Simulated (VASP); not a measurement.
# Ge (P6/mmm) in VASP: notebook, part 2 of 2

VASP 6.6.1. Earlier steps stand in the parts before.

## Step 3: Single point, r2SCAN

This run uses another cell than the first one, of 18.76 Å³/atom, 1.979 times its volume.

POSCAR reads:

```
Ge
1.0
    4.7962424824      0.0000000000      0.0000000000
   -2.3981212412      4.1536678325      0.0000000000
    0.0000000000      0.0000000000      2.8255180246
Ge
3
Direct
    0.0000000000      0.0000000000      0.0000000000
    0.3333333333      0.6666666667      0.5000000000
    0.6666666667      0.3333333333      0.5000000000
```

INCAR.step1 reads:

```
ALGO = Normal
EDIFF = 1E-4
ENCUT = 520
GGA = PE
ISMEAR = 0
LASPH = True
LCHARG = False
LREAL = False
LWAVE = True
NBANDS = 28
NELM = 100
PREC = Accurate
SIGMA = 0.1
```

INCAR.step2 reads:

```
ALGO = Normal
EDIFF = 1E-6
ENCUT = 520
ISIF = 2
ISMEAR = 0
ISTART = 1
LASPH = True
LCHARG = True
LELF = True
LMIXTAU = True
LREAL = False
LVHAR = True
LWAVE = False
METAGGA = R2SCAN
NBANDS = 28
NELM = 100
PREC = Accurate
SIGMA = 0.1
```

KPOINTS reads:

```
k-points
0
Gamma
  6 6 8
```

Potentials or basis: VASP PAW PBE potentials, release 64 (Ge_d).

Command:

```console
$ cat potpaw_PBE.64/Ge_d/POTCAR > POTCAR
$ cp INCAR.step1 INCAR
$ mpirun -np 1 vasp_std > vasp.out
$ cp INCAR.step2 INCAR
$ mpirun -np 1 vasp_std > vasp.out
```

OUTCAR:

```text
EDIFF = 1E-6
   ENCUT = 520
   ISIF = 2
   ISMEAR = 0
   ISTART = 1
   LASPH = True
   LREAL = False
   METAGGA = R2SCAN
   NELM = 100
   PREC = Accurate

 ion  position               nearest neighbor table
   1  0.000  0.000  0.000-
   2  0.333  0.667  0.500-   3 2.77   3 2.77   3 2.77
   3  0.667  0.333  0.500-   2 2.77   2 2.77   2 2.77

  LATTYP: Found a hexagonal cell.
 ALAT       =     4.7962424824
 C/A-ratio  =     0.5891107539

  Lattice vectors:

 A1 = (   4.7962424824,   0.0000000000,   0.0000000000)
 A2 = (  -2.3981212412,   4.1536678325,   0.0000000000)
 A3 = (   0.0000000000,   0.0000000000,   2.8255180246)

Analysis of symmetry for initial positions (statically):
=====================================================================
 Subroutine PRICEL returns:
 Original cell was already a primitive cell.

 Routine SETGRP: Setting up the symmetry group for a
 hexagonal supercell.

 Subroutine GETGRP returns: Found 24 space group operations
 (whereof 24 operations were pure point group operations)
 out of a pool of 24 trial point group operations.

The static configuration has the point symmetry D_6h.

Analysis of symmetry for dynamics (positions and initial velocities):
=====================================================================
 Subroutine PRICEL returns:
 Original cell was already a primitive cell.

 Routine SETGRP: Setting up the symmetry group for a
 hexagonal supercell.

 Subroutine GETGRP returns: Found 24 space group operations
 (whereof 24 operations were pure point group operations)
 out of a pool of 24 trial point group operations.

The dynamic configuration has the point symmetry D_6h.

 Subroutine INISYM returns: Found 24 space group operations
 (whereof 24 operations are pure point group operations),
 and found     1 'primitive' translations

----------------------------------------------------------------------------------------

                                     Primitive cell

  volume of cell :      56.2900

  direct lattice vectors                    reciprocal lattice vectors
     4.796242482  0.000000000  0.000000000     0.208496548  0.120375538  0.000000000
    -2.398121241  4.153667833  0.000000000     0.000000000  0.240751076  0.000000000
     0.000000000  0.000000000  2.825518025     0.000000000  0.000000000  0.353917403

  length of vectors
     4.796242482  4.796242482  2.825518025     0.240751076  0.240751076  0.353917403

  position of ions in fractional coordinates (direct lattice)
     0.000000000  0.000000000  0.000000000
     0.333333333  0.666666667  0.500000000
     0.666666667  0.333333333  0.500000000

  ion indices of the primitive-cell ions
   primitive index   ion index
                 1           1
                 2           2
                 3           3

----------------------------------------------------------------------------------------

 KPOINTS: k-points

Automatic generation of k-mesh.
 Grid dimensions read from file:
 generate k-points for:    6    6    8

 Generating k-lattice:

  Cartesian coordinates                     Fractional coordinates (reciprocal lattice)
     0.034749425  0.020062590  0.000000000     0.166666667  0.000000000  0.000000000
     0.000000000  0.040125179  0.000000000     0.000000000  0.166666667  0.000000000
     0.000000000  0.000000000  0.044239675     0.000000000  0.000000000  0.125000000

  Length of vectors
     0.040125179  0.040125179  0.044239675

  Shift w.r.t. Gamma in fractional coordinates (k-lattice)
     0.000000000  0.000000000  0.000000000

 Subroutine IBZKPT returns following result:
 ===========================================

 Found     35 irreducible k-points:

 Following reciprocal coordinates:
            Coordinates               Weight
  0.000000  0.000000  0.000000      1.000000
  0.166667  0.000000  0.000000      6.000000
  0.333333  0.000000  0.000000      6.000000
  0.500000  0.000000  0.000000      3.000000
  0.166667  0.166667  0.000000      6.000000
  0.333333  0.166667  0.000000     12.000000
[... 16 lines left out ...]
  0.166667  0.000000  0.375000     12.000000
  0.333333  0.000000  0.375000     12.000000
 [... further k-points ...]
   k-points           NKPTS =     35   k-points in BZ     NKDIM =     35   number of bands    NBANDS=     28
   number of dos      NEDOS =    301   number of ions     NIONS =      3
   total plane-waves  NPLWV =  31104
   dimension x,y,z NGX =    36 NGY =   36 NGZ =   24
   dimension x,y,z NGXF=    72 NGYF=   72 NGZF=   48
   ions per type =               3
   NGX,Y,Z   is equivalent  to a cutoff of  12.48, 12.48, 14.12 a.u.
   NGXF,Y,Z  is equivalent  to a cutoff of  24.96, 24.96, 28.24 a.u.
 SYSTEM =  unknown system
   PREC   = accura    normal or accurate (medium, high low for compatibility)
   ISTART =      1    job   : 0-new  1-cont  2-samecut
   ICHARG =      0    charge: 1-file 2-atom 10-const
   ISPIN  =      1    spin polarized calculation?
   LNONCOLLINEAR =      F non collinear calculations
   LSORBIT =      F    spin-orbit coupling
   LASPH  =      T    aspherical Exc in radial PAW
   ENCUT  =  520.0 eV  38.22 Ry    6.18 a.u.   8.92  8.92  5.25*2*pi/ulx,y,z
   NELM   =    100;   NELMIN=  2; NELMDL=  0     # of ELM steps
   EDIFF  = 0.1E-05   stopping-criterion for ELM
   LREAL  =      F    real-space projection
   EDIFFG = 0.1E-04   stopping-criterion for IOM
   NSW    =      0    number of steps for IOM
   IBRION =     -1    ionic relax: 0-MD 1-quasi-New 2-CG
   NFREE  =      0    steps in history (QN), initial steepest desc. (CG)
   ISIF   =      2    stress and relaxation
   ISYM   =      2    0-nonsym 1-usesym 2-fastsym
   POTIM  = 0.5000    time-step for ionic-motion
   TEBEG  =    0.0;   TEEND  =   0.0 temperature during run
   PSTRESS=    0.0 pullay stress
   NELECT =      42.0000    total number of electrons
   NUPDOWN=      -1.0000    fix difference up-down
   EMIN   =  10.00;   EMAX   =-10.00  energy-range for DOS
   EFERMI =   0.00;   METHOD = LEGACY
   ISMEAR =     0;   SIGMA  =   0.10  broadening in eV -4-tet -1-fermi 0-gaus
   EFERMI_NEDOS =   21; number of points for ismear=-14 and -15
   IALGO  =     38    algorithm
   IMIX   =      4    mixing-type and parameters
     AMIX     =   0.40;   BMIX     =  1.00
     AMIX_MAG =   1.60;   BMIX_MAG =  1.00
  volume/ion in A,a.u.               =      18.76       126.62
  Fermi-wavevector in a.u.,A,eV,Ry     =   1.484844  2.805949 29.997619  2.204763
  Thomas-Fermi vector in A             =   2.598330
   LORBIT       =      0    0 simple, 1 ext, 2 COOP (PROOUT), +10 PAW based schemes
   METAGGA = R2SCAN    functional components
   LHFCALC =     F    Hartree Fock is set to
   AEXX    =    0.0000 exact exchange contribution
   IVDW    =     0    specifies the selected vdW correction
   LEPSILON=     F    determine dielectric tensor
   LRPA    =     F    only Hartree local field effects (RPA)
 non-spin polarized calculation
 Gauss-broadening in eV      SIGMA  =   0.10
  energy-cutoff  :      520.00
  volume of cell :       56.29
 maximum number of plane-waves:      1530
 NGX is ok and might be reduce to    36
   NGX = 17   NGY = 17   NGZ = 11

 number of electron      42.0000031 magnetization

 Free energy of the ion-electron system (eV)
  ---------------------------------------------------
  ext. energy  EPLUGINS =         0.00000000
  ---------------------------------------------------
  free energy    TOTEN  =       -40.01168906 eV

  energy without entropy =      -40.00768371  energy(sigma->0) =      -40.00968639

 E-fermi :   6.7430     XC(G=0): -12.4704

 val. band max:        6.7033562398   @ k =   0.5000   0.0000   0.3750
 cond. band min:       6.8751053273   @ k =   0.1667   0.0000   0.3750
 fundamental gap:      0.1717490875
 Fermi energy:         6.7430130258

 k-point     1 :       0.0000    0.0000    0.0000
  band No.  band energies     occupation
      1     -18.9455      2.00000
      2     -18.8855      2.00000
      3     -18.8855      2.00000
      4     -18.8369      2.00000
      5     -18.8369      2.00000
      6     -18.7649      2.00000
[... 20 lines left out ...]
     27      17.0233      0.00000
     28      17.1517      0.00000

 k-point     2 :       0.1667    0.0000    0.0000
  band No.  band energies     occupation
      1     -18.9449      2.00000
      2     -18.8863      2.00000
      3     -18.8863      2.00000
      4     -18.8373      2.00000
      5     -18.8366      2.00000
      6     -18.7631      2.00000
[... 674 lines left out ...]
 k-point    24 :       0.3333    0.0000    0.3750
  band No.  band energies     occupation
      1     -18.8916      2.00000
      2     -18.8908      2.00000
      3     -18.8843      2.00000
      4     -18.8815      2.00000
      5     -18.8134      2.00000
      6     -18.6923      2.00000
[... 20 lines left out ...]
     27      12.6485      0.00000
     28      15.6643      0.00000

 [... further k-points ...]
[... 5 lines left out ...]
  --------------------------------------------------------------------------------------
  -------------------------------------------------------------------------------------
  Total       -0.0327332     -0.0327332     -0.0783711     -0.0000000      0.0000000     -0.0000000
  in kB       -0.9316840     -0.9316840     -2.2306724     -0.0000000      0.0000000     -0.0000000
  external PRESSURE =      -1.3646802 kB  Pullay stress =       0.0000000 kB

 VOLUME and BASIS-vectors are now :
 -----------------------------------------------------------------------------
  energy-cutoff  :      520.00
  volume of cell :       56.29
      direct lattice vectors                 reciprocal lattice vectors
     4.796242482  0.000000000  0.000000000     0.208496548  0.120375538  0.000000000
    -2.398121241  4.153667833  0.000000000     0.000000000  0.240751076  0.000000000
     0.000000000  0.000000000  2.825518025     0.000000000  0.000000000  0.353917403

 POSITION                                       TOTAL-FORCE (eV/Angst)
 -----------------------------------------------------------------------------------
      0.00000      0.00000      0.00000         0.000000      0.000000      0.000000
     -0.00000      2.76911      1.41276         0.000000      0.000000     -0.000000
      2.39812      1.38456      1.41276        -0.000000      0.000000      0.000000
 -----------------------------------------------------------------------------------
    total drift:                                0.000000      0.000000     -0.000000

  FREE ENERGIE OF THE ION-ELECTRON SYSTEM (eV)
  ---------------------------------------------------
  free  energy   TOTEN  =       -40.0116890643 eV

  energy  without entropy=      -40.0076837123  energy(sigma->0) =      -40.00968639
```

Wall time 2.3 min (1 thread of Intel Xeon 6975P-C, shared host); peak memory 0.19 GiB.

What came out:

```
Free energy            : -40.0117 eV
Pressure               : -0.1 GPa
Band gap on the k mesh : zero (band 21 reaches 8.54 eV, above the bottom of band 22 at 3.40 eV)
```

Stress tensor (GPa, compression positive):
```
-0.09  0.00  0.00
 0.00 -0.09  0.00
 0.00  0.00 -0.22
```

Levels at points of the mesh, in eV from the Fermi level:
```csv
k point,band 19,band 20,band 21,band 22,band 23,band 24
"(0.00, 0.00, 0.00)",-3.45,-3.45,-3.34,-3.34,4.70,8.87
"(0.50, 0.00, 0.00)",-5.78,1.23,1.39,3.09,3.48,4.98
"(0.00, 0.00, 0.50)",-1.62,-1.33,-0.76,-0.61,-0.61,1.08
"(0.50, 0.00, 0.50)",-5.12,-3.13,-2.21,-1.86,0.22,4.39
```

Caveat: the PAW data sets were made with another functional, which shifts forces and pressure a little.
